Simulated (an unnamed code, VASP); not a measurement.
**Sc3Ga2As: VASP beside the unnamed code**

File INCAR:

```
SYSTEM = Sc3Ga2As
PREC = Accurate ; ENCUT = 600
EDIFF = 1E-7 ; ISMEAR = 0
SIGMA = 0.1 ; LREAL = .False.
LASPH = .True. ; NELM = 60
ALGO = Fast ; ISIF = 3
LWAVE = .False. ; LCHARG = .False.
GGA = PE ; IBRION = 2
NSW = 90 ; EDIFFG = -0.04
```

Contents of KPOINTS:

```
Automatic mesh
0
Gamma
  6 6 1
  0 0 0
```

POSCAR

```
Sc3Ga2As
1.0
    3.4231357100      0.0000000000      0.0000000000
   -1.7115678500      2.9645224800      0.0000000000
    0.0000000000      0.0000000000     20.7555233300
Sc Ga As
6 4 2
Direct
    0.6666666700      0.3333333300      0.3726033900
    0.3333333300      0.6666666700      0.8726033900
    0.3333333300      0.6666666700      0.6273966100
    0.6666666700      0.3333333300      0.1273966100
    0.0000000000      0.0000000000      0.5000000000
    0.0000000000      0.0000000000      0.0000000000
    0.3333333300      0.6666666700      0.4305387700
    0.6666666700      0.3333333300      0.9305387700
    0.3333333300      0.6666666700      0.0694612300
    0.6666666700      0.3333333300      0.5694612300
    0.0000000000      0.0000000000      0.7500000000
    0.0000000000      0.0000000000      0.2500000000
```

Input for the unnamed code:

```yaml
crystal:
  lattice:
    - [3.42313571, 0.0, 0.0]
    - [-1.71156785, 2.96452248, 0.0]
    - [0.0, 0.0, 20.75552333]
  atoms:
    - { symbol: Sc, position: [0.66666667, 0.33333333, 0.37260339] }
    - { symbol: Sc, position: [0.33333333, 0.66666667, 0.87260339] }
    - { symbol: Sc, position: [0.33333333, 0.66666667, 0.62739661] }
    - { symbol: Sc, position: [0.66666667, 0.33333333, 0.12739661] }
    - { symbol: Sc, position: [0.0, 0.0, 0.5] }
    - { symbol: Sc, position: [0.0, 0.0, 0.0] }
    - { symbol: Ga, position: [0.33333333, 0.66666667, 0.43053877] }
    - { symbol: Ga, position: [0.66666667, 0.33333333, 0.93053877] }
    - { symbol: Ga, position: [0.33333333, 0.66666667, 0.06946123] }
    - { symbol: Ga, position: [0.66666667, 0.33333333, 0.56946123] }
    - { symbol: As, position: [0.0, 0.0, 0.75] }
    - { symbol: As, position: [0.0, 0.0, 0.25] }
basis:
  ecutwfc: 420
kpoints:
  mp_grid: { grid: [6, 6, 1] }
hamiltonian:
  xc: pbe
scf:
  occupations: { method: gaussian, width: 0.1 }
  lower_state_search: "off"
output:
  forces: true
  stress: true
  eigenvalues: true
relax:
  adjacent_minimum: "off"
  f_tol: 0.04
  max_steps: 70
  cell: { stress_tol: 0.4 }
```

Change from the starting cell: species swapped into the Ti3AlC2 type (P6_3/mmc, No. 194).

Alike in both runs: task relaxation of cell and atoms; functional PBE; k mesh 6 × 6 × 1; occupations gaussian, width 0.1 eV; no spin polarisation.

|  | VASP | unnamed code |
| --- | --- | --- |
| version | VASP 6.6.1 | unnamed code |
| potentials or method | VASP PAW PBE potentials, release 64 (Sc_sv, Ga_d, As), cutoff 600 eV | scalar-relativistic, plane waves, PAW |
| valence electrons in the cell | 128 | 148 |

The unnamed code gave:

- gap on the k mesh at the Fermi level, each at its own relaxed structure (eV): none
- relaxed volume (Å³/atom): 21.42
- relaxed length of the cell vector where the two differ most in proportion (Å): 22.569

Task: Estimate VASP's values.

Result: gap on the k mesh at the Fermi level, each at its own relaxed structure (eV): none; relaxed volume (Å³/atom): 21.48; relaxed length of the cell vector where the two differ most in proportion (Å): 22.596.

A gap of «none» marks a metal or a gap that the smearing closes. VASP's potentials hold 128 valence electrons a cell and the unnamed code's 148, so a difference there can come from the potentials and not from the codes.

Noted on VASP's run: the volume moved by over 15 %.

Cost of the runs:

|  | VASP | unnamed code |
| --- | --- | --- |
| wall time | not given | 146 s |
| run on | 1 core | 1 thread |
| processor | AMD EPYC 9R45 (Zen 5) | Intel Xeon at 2.7 GHz |
| launch command | `mpirun -np 1 vasp_std > vasp.out` | `dft run input.yaml --threads 1 --pin off --max-ram 2560MiB --backend cpu --events-out ev --progress --plain --runs-dir out` |

Each run was timed once on a shared host, so it is rough. The unnamed code's time covers its whole relaxation, of 10 steps. The unnamed code was a development build. These times show the scale of the cost.
